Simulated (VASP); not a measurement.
# HfN in VASP: single point with PBEsol

Aim: the single point of HfN with PBEsol.

Everything below comes from runs of VASP 6.6.1. Logs are shortened: lines on timing, memory, paths and dates and some standing lists are left out, and cuts for length are marked.

## Step 1: The cell of the first run

The cell holds a slab with vacuum, 14 atoms: a = 3.183 Å, b = 4.502 Å, c = 24.549 Å, α = 90.00°, β = 90.00°, γ = 90.00°.

## Step 2: Single point, PBEsol

INCAR reads:

```
PREC = Accurate
ENCUT = 520
EDIFF = 1E-6
ISMEAR = 0
SIGMA = 0.1
LREAL = F
LASPH = T
NELM = 100
ALGO = Normal
ISIF = 2
LWAVE = F
LCHARG = T
LDIPOL = T
IDIPOL = 3
DIPOL = 0.5 0.5 0.500
GGA = PS
LELF = T
LVHAR = T
LVACPOTAV = T
NBANDS = 66
```

KPOINTS reads:

```
Automatic mesh
0
Gamma
  11 8 1
```

POSCAR reads:

```
HfN
1.0
    3.1830776068      0.0000000000      0.0000000000
    0.0000000000      4.5015515216      0.0000000000
    0.0000000000      0.0000000000     24.5492328204
Hf N
7 7
Direct
    0.5000000000      0.0000000000      0.3090752099
    0.0000000000      0.5000000000      0.3676281660
    0.5000000000      0.0000000000      0.4342363470
    0.0000000000      0.5000000000      0.4999999998
    0.5000000000      0.0000000000      0.5657636566
    0.0000000000      0.5000000000      0.6323718327
    0.5000000000      0.0000000000      0.6909247853
    0.5000000000      0.5000000000      0.3091248702
    0.0000000000      0.0000000000      0.3689064101
    0.5000000000      0.5000000000      0.4360191624
    0.0000000000      0.0000000000      0.5000000019
    0.5000000000      0.5000000000      0.5639808359
    0.0000000000      0.0000000000      0.6310935933
    0.5000000000      0.5000000000      0.6908751287
```

Potentials or basis: VASP PAW PBE potentials, release 64 (Hf_pv, N).

Launch:

```sh
$ cat potpaw_PBE.64/Hf_pv/POTCAR potpaw_PBE.64/N/POTCAR > POTCAR
$ mpirun -np 1 vasp_std > vasp.out
```

OUTCAR:

```text
PREC = Accurate
   ENCUT = 520
   EDIFF = 1E-6
   ISMEAR = 0
   LREAL = F
   LASPH = T
   NELM = 100
   ISIF = 2
   GGA = PS

 ion  position               nearest neighbor table
   1  0.500  0.000  0.309-   9 2.17   9 2.17   8 2.25   8 2.25   3 3.07   2 3.11   2 3.11   2 3.11
                             2 3.11
   2  0.000  0.500  0.368-   8 2.14   8 2.14   9 2.25   9 2.25  10 2.31  10 2.31   1 3.11   1 3.11
                             1 3.11   1 3.11   3 3.21   3 3.21   3 3.21   3 3.21   4 3.25
   3  0.500  0.000  0.434-  10 2.25  10 2.25   9 2.26   9 2.26  11 2.27  11 2.27   1 3.07   4 3.19
                             4 3.19   4 3.19   4 3.19   2 3.21   2 3.21   2 3.21   2 3.21   5 3.23
   4  0.000  0.500  0.500-  12 2.24  12 2.24  10 2.24  10 2.24  11 2.25  11 2.25   3 3.19   3 3.19
                             3 3.19   3 3.19   5 3.19   5 3.19   5 3.19   5 3.19   6 3.25   2 3.25
   5  0.500  0.000  0.566-  12 2.25  12 2.25  13 2.26  13 2.26  11 2.27  11 2.27   7 3.07   4 3.19
                             4 3.19   4 3.19   4 3.19   6 3.21   6 3.21   6 3.21   6 3.21   3 3.23
   6  0.000  0.500  0.632-  14 2.14  14 2.14  13 2.25  13 2.25  12 2.31  12 2.31   7 3.11   7 3.11
                             7 3.11   7 3.11   5 3.21   5 3.21   5 3.21   5 3.21   4 3.25
   7  0.500  0.000  0.691-  13 2.17  13 2.17  14 2.25  14 2.25   5 3.07   6 3.11   6 3.11   6 3.11
                             6 3.11
   8  0.500  0.500  0.309-   2 2.14   2 2.14   1 2.25   1 2.25
   9  0.000  0.000  0.369-   1 2.17   1 2.17   2 2.25   2 2.25   3 2.26   3 2.26
  10  0.500  0.500  0.436-   4 2.24   4 2.24   3 2.25   3 2.25   2 2.31   2 2.31
  11  0.000  0.000  0.500-   4 2.25   4 2.25   5 2.27   5 2.27   3 2.27   3 2.27
  12  0.500  0.500  0.564-   4 2.24   4 2.24   5 2.25   5 2.25   6 2.31   6 2.31
  13  0.000  0.000  0.631-   7 2.17   7 2.17   6 2.25   6 2.25   5 2.26   5 2.26
  14  0.500  0.500  0.691-   6 2.14   6 2.14   7 2.25   7 2.25

  LATTYP: Found a simple orthorhombic cell.
 ALAT       =     3.1830776068
 B/A-ratio  =     1.4142135624
 C/A-ratio  =     7.7124204474

  Lattice vectors:

 A1 = (   3.1830776068,   0.0000000000,   0.0000000000)
 A2 = (   0.0000000000,   4.5015515216,   0.0000000000)
 A3 = (   0.0000000000,   0.0000000000,  24.5492328204)

Analysis of symmetry for initial positions (statically):
=====================================================================
 Subroutine PRICEL returns:
 Original cell was already a primitive cell.

 Routine SETGRP: Setting up the symmetry group for a
 simple orthorhombic supercell.

 Subroutine GETGRP returns: Found  8 space group operations
 (whereof  8 operations were pure point group operations)
 out of a pool of  8 trial point group operations.

The static configuration has the point symmetry D_2h.

Analysis of symmetry for dynamics (positions and initial velocities):
=====================================================================
 Subroutine PRICEL returns:
 Original cell was already a primitive cell.

 Routine SETGRP: Setting up the symmetry group for a
 simple orthorhombic supercell.

 Subroutine GETGRP returns: Found  8 space group operations
 (whereof  8 operations were pure point group operations)
 out of a pool of  8 trial point group operations.

The dynamic configuration has the point symmetry D_2h.

 Subroutine INISYM returns: Found  8 space group operations
 (whereof  8 operations are pure point group operations),
 and found     1 'primitive' translations

----------------------------------------------------------------------------------------

                                     Primitive cell

  volume of cell :     351.7607

  direct lattice vectors                    reciprocal lattice vectors
     3.183077607  0.000000000  0.000000000     0.314161363  0.000000000  0.000000000
     0.000000000  4.501551522  0.000000000     0.000000000  0.222145630  0.000000000
     0.000000000  0.000000000 24.549232820     0.000000000  0.000000000  0.040734470

  length of vectors
     3.183077607  4.501551522 24.549232820     0.314161363  0.222145630  0.040734470

  position of ions in fractional coordinates (direct lattice)
     0.500000000  0.000000000  0.309075210
     0.000000000  0.500000000  0.367628166
     0.500000000  0.000000000  0.434236347
     0.000000000  0.500000000  0.500000000
     0.500000000  0.000000000  0.565763657
     0.000000000  0.500000000  0.632371833
     0.500000000  0.000000000  0.690924785
     0.500000000  0.500000000  0.309124870
[... 51 lines left out ...]
            Coordinates               Weight
  0.000000  0.000000  0.000000      1.000000
  0.090909  0.000000  0.000000      2.000000
  0.181818  0.000000  0.000000      2.000000
  0.272727  0.000000  0.000000      2.000000
  0.363636  0.000000  0.000000      2.000000
  0.454545  0.000000  0.000000      2.000000
[... 16 lines left out ...]
  0.363636  0.375000  0.000000      4.000000
  0.454545  0.375000  0.000000      4.000000
 [... further k-points ...]
   k-points           NKPTS =     30   k-points in BZ     NKDIM =     30   number of bands    NBANDS=     66
   number of dos      NEDOS =    301   number of ions     NIONS =     14
   total plane-waves  NPLWV = 165888
   dimension x,y,z NGX =    24 NGY =   36 NGZ =  192
   dimension x,y,z NGXF=    48 NGYF=   72 NGZF=  384
   ions per type =               7   7
   NGX,Y,Z   is equivalent  to a cutoff of  12.53, 13.30, 13.00 a.u.
   NGXF,Y,Z  is equivalent  to a cutoff of  25.07, 26.59, 26.00 a.u.
 SYSTEM =  unknown system
   PREC   = accura    normal or accurate (medium, high low for compatibility)
   ISTART =      0    job   : 0-new  1-cont  2-samecut
   ICHARG =      2    charge: 1-file 2-atom 10-const
   ISPIN  =      1    spin polarized calculation?
   LNONCOLLINEAR =      F non collinear calculations
   LSORBIT =      F    spin-orbit coupling
   LASPH  =      T    aspherical Exc in radial PAW
   ENCUT  =  520.0 eV  38.22 Ry    6.18 a.u.   5.92  8.37 45.65*2*pi/ulx,y,z
   NELM   =    100;   NELMIN=  2; NELMDL= -5     # of ELM steps
   EDIFF  = 0.1E-05   stopping-criterion for ELM
   LREAL  =      F    real-space projection
   EDIFFG = 0.1E-04   stopping-criterion for IOM
   NSW    =      0    number of steps for IOM
   IBRION =     -1    ionic relax: 0-MD 1-quasi-New 2-CG
   NFREE  =      0    steps in history (QN), initial steepest desc. (CG)
   ISIF   =      2    stress and relaxation
   ISYM   =      2    0-nonsym 1-usesym 2-fastsym
   POTIM  = 0.5000    time-step for ionic-motion
   TEBEG  =    0.0;   TEEND  =   0.0 temperature during run
   PSTRESS=    0.0 pullay stress
   NELECT =     105.0000    total number of electrons
   NUPDOWN=      -1.0000    fix difference up-down
   EMIN   =  10.00;   EMAX   =-10.00  energy-range for DOS
   EFERMI =   0.00;   METHOD = LEGACY
   ISMEAR =     0;   SIGMA  =   0.10  broadening in eV -4-tet -1-fermi 0-gaus
   EFERMI_NEDOS =   21; number of points for ismear=-14 and -15
   IALGO  =     38    algorithm
   IMIX   =      4    mixing-type and parameters
     AMIX     =   0.40;   BMIX     =  1.00
     AMIX_MAG =   1.60;   BMIX_MAG =  1.00
  volume/ion in A,a.u.               =      25.13       169.56
  Fermi-wavevector in a.u.,A,eV,Ry     =   1.094096  2.067542 16.286803  1.197046
  Thomas-Fermi vector in A             =   2.230394
   LORBIT       =      0    0 simple, 1 ext, 2 COOP (PROOUT), +10 PAW based schemes
   GGA     = PS    functional components
   LHFCALC =     F    Hartree Fock is set to
   AEXX    =    0.0000 exact exchange contribution
   IVDW    =     0    specifies the selected vdW correction
   LEPSILON=     F    determine dielectric tensor
   LRPA    =     F    only Hartree local field effects (RPA)
 non-spin polarized calculation
 Gauss-broadening in eV      SIGMA  =   0.10
  energy-cutoff  :      520.00
  volume of cell :      351.76
 maximum number of plane-waves:      9532
 NGX is ok and might be reduce to    24
   NGX = 11   NGY = 17   NGZ = 91

 dipolmoment           0.000000      0.000000     -0.000000 electrons x Angstroem

 number of electron     104.9999982 magnetization

 dipolmoment           0.000000      0.000000      0.000000 electrons x Angstroem

 Free energy of the ion-electron system (eV)
  ---------------------------------------------------
  ext. energy  EPLUGINS =         0.00000000
  ---------------------------------------------------
  free energy    TOTEN  =      -155.51792684 eV

  energy without entropy =     -155.47894636  energy(sigma->0) =     -155.49843660

 E-fermi :   1.7494     XC(G=0):  -6.7862

 val. band max:        1.7400765488   @ k =   0.4545   0.0000   0.0000
 cond. band min:       1.7496614386   @ k =   0.0909   0.1250   0.0000
 fundamental gap:      0.0095848897
 Fermi energy:         1.7494439121

 k-point     1 :       0.0000    0.0000    0.0000
  band No.  band energies     occupation
      1     -30.0092      2.00000
      2     -29.9901      2.00000
      3     -29.9688      2.00000
      4     -29.8274      2.00000
      5     -29.8071      2.00000
      6     -29.7353      2.00000
[... 1597 lines left out ...]
     63       5.1051      0.00000
     64       5.2293      0.00000

 [... further k-points ...]

 [bands above 64 left out]

------------------------ aborting loop because EDIFF is reached ----------------------------------------

  FORCE on cell =-STRESS in cart. coord.  units (eV):
  Direction    XX          YY          ZZ          XY          YZ          ZX
  --------------------------------------------------------------------------------------
  -------------------------------------------------------------------------------------
  Total        0.4405217    -13.2069641     -1.5576754     -0.0000000      0.0000000      0.0000000
  in kB        2.0064599    -60.1542341     -7.0948002     -0.0000000      0.0000000      0.0000000
  external PRESSURE =     -21.7475248 kB  Pullay stress =       0.0000000 kB

 VOLUME and BASIS-vectors are now :
 -----------------------------------------------------------------------------
  energy-cutoff  :      520.00
  volume of cell :      351.76
      direct lattice vectors                 reciprocal lattice vectors
     3.183077607  0.000000000  0.000000000     0.314161363  0.000000000  0.000000000
     0.000000000  4.501551522  0.000000000     0.000000000  0.222145630  0.000000000
     0.000000000  0.000000000 24.549232820     0.000000000  0.000000000  0.040734470

 POSITION                                       TOTAL-FORCE (eV/Angst)
 -----------------------------------------------------------------------------------
      1.59154      0.00000      7.58756         0.000000     -0.000000      0.096857
      0.00000      2.25078      9.02499        -0.000000     -0.000000     -0.003521
      1.59154      0.00000     10.66017         0.000000     -0.000000     -0.014967
      0.00000      2.25078     12.27462         0.000000     -0.000000      0.000000
      1.59154      0.00000     13.88906         0.000000     -0.000000      0.014967
      0.00000      2.25078     15.52424         0.000000     -0.000000      0.003521
      1.59154      0.00000     16.96167         0.000000     -0.000000     -0.096857
      1.59154      2.25078      7.58878         0.000000     -0.000000      0.075574
      0.00000      0.00000      9.05637        -0.000000     -0.000000     -0.009592
      1.59154      2.25078     10.70394         0.000000     -0.000000     -0.012997
      0.00000      0.00000     12.27462         0.000000     -0.000000      0.000000
      1.59154      2.25078     13.84530         0.000000     -0.000000      0.012997
      0.00000      0.00000     15.49286         0.000000      0.000000      0.009592
      1.59154      2.25078     16.96045         0.000000     -0.000000     -0.075574
 -----------------------------------------------------------------------------------
    total drift:                                0.000000      0.000000     -0.000012

  FREE ENERGIE OF THE ION-ELECTRON SYSTEM (eV)
  ---------------------------------------------------
  free  energy   TOTEN  =      -155.5179268420 eV

  energy  without entropy=     -155.4789463573  energy(sigma->0) =     -155.49843660

 vacuum level on the upper side and lower side of the slab         5.338         5.338
```

Run time: 30 min. Hardware: 1 thread of AMD EPYC 7R43 (Zen 3), shared host; peak memory 0.68 GiB.

Results:

| Quantity | Value |
| --- | --- |
| Free energy | -155.5179 eV |
| Largest force | 0.097 eV/Å |

Forces in eV/Å, atoms in the order of the input:
```
Hf   0.000  0.000  0.097
Hf   0.000  0.000 -0.004
Hf   0.000  0.000 -0.015
Hf   0.000  0.000  0.000
Hf   0.000  0.000  0.015
Hf   0.000  0.000  0.004
Hf   0.000  0.000 -0.097
N    0.000  0.000  0.076
N    0.000  0.000 -0.010
N    0.000  0.000 -0.013
N    0.000  0.000  0.000
N    0.000  0.000  0.013
N    0.000  0.000  0.010
N    0.000  0.000 -0.076
```

Caveat: the PAW data sets were made with another functional, which shifts forces and pressure a little; spin-orbit coupling is left out, which moves the levels of the heavy elements.
